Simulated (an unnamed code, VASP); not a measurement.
## Two plane-wave programs on Fe3Ge

File INCAR:

```
SYSTEM = Fe3Ge
ALGO = Normal
EDIFF = 1E-6
ENCUT = 520
GGA = PS
ISIF = 2
ISMEAR = -1
ISPIN = 2
LASPH = .TRUE.
LCHARG = .TRUE.
LELF = .TRUE.
LMAXMIX = 4
LORBIT = 11
LREAL = .FALSE.
LVHAR = .TRUE.
LWAVE = .FALSE.
MAGMOM = 0 3 3 3
NBANDS = 31
NELM = 150
PREC = Accurate
SIGMA = 0.05
```

The input KPOINTS:

```
k-points
0
G
  7 7 7
  0 0 0
```

File POSCAR:

```
Fe3Ge
1.0
    3.6359326622      0.0000000000      0.0000000000
    0.0000000000      3.6359326622      0.0000000000
    0.0000000000      0.0000000000      3.6359326622
Ge Fe
1 3
Direct
    0.0000000000      0.0000000000      0.0000000000
    0.5000000000      0.0000000000      0.5000000000
    0.5000000000      0.5000000000      0.0000000000
    0.0000000000      0.5000000000      0.5000000000
```

input.yaml

```yaml
crystal:
  lattice:
    - [3.6359326622, 0.0, 0.0]
    - [0.0, 3.6359326622, 0.0]
    - [0.0, 0.0, 3.6359326622]
  atoms:
    - { symbol: Ge, position: [0.0, 0.0, 0.0] }
    - { symbol: Fe, position: [0.5, 0.0, 0.5], spin: 3.0 }
    - { symbol: Fe, position: [0.5, 0.5, 0.0], spin: 3.0 }
    - { symbol: Fe, position: [0.0, 0.5, 0.5], spin: 3.0 }
hamiltonian:
  xc: pbesol
  pseudopotentials: { kind: paw }
magnetization:
  spin_polarized: true
kpoints:
  mp_grid: { grid: [7, 7, 7] }
scf:
  occupations: { method: fermi_dirac, width: 0.05 }
output:
  forces: true
  stress: true
  eigenvalues: true
```

Alike in both runs: task single point; functional PBEsol; k mesh 7 × 7 × 7; occupations fermi-dirac, width 0.05 eV; collinear spin.

```csv
,VASP,unnamed code
version,VASP 6.6.1,unnamed code
potentials or method,"VASP PAW PBE potentials, release 64 (Ge_d, Fe)",unnamed-code PAW
plane-wave cutoff (eV),520,420
valence electrons in the cell,38,62
```

|  | VASP | unnamed code | unnamed code less VASP |
| --- | --- | --- | --- |
| gap on the k mesh at the Fermi level (eV) | none | none | - |
| pressure (GPa) | -8.2 | -8.4 | -0.23 |
| net moment per atom (μB) | 1.58 | 1.58 | 0.000 |
| size of the moment on the site where the two differ most (μB) | 0.14 | 0.11 | -0.024 |

VASP's potentials were made for PBE, not for PBEsol. Site moments also hang on the region over which each program counts them. A gap of «none» marks a metal or a gap that the smearing closes. With one functional, cell and mesh, what is left measures potentials, basis and numerics. VASP's potentials hold 38 valence electrons a cell and the unnamed code's 62, so a difference there can come from the potentials and not from the codes.

How long it took:

|  | VASP | unnamed code |
| --- | --- | --- |
| wall time | not given | 4.9 s |
| run on | 1 core | 2 threads |
| processor | AMD EPYC 7R43 (Zen 3) | Arm Neoverse V1 |
| launch command | `mpirun -np 1 vasp_std > vasp.out` | `dft run input.yaml --threads 2 --pin off --max-ram 5632MiB --backend cpu --events-out ev --progress --plain --runs-dir out` |

Each run was timed once on a shared host, so it is rough. A time includes anything else that the run computed. The unnamed code was a development build. These times show the scale of the cost.
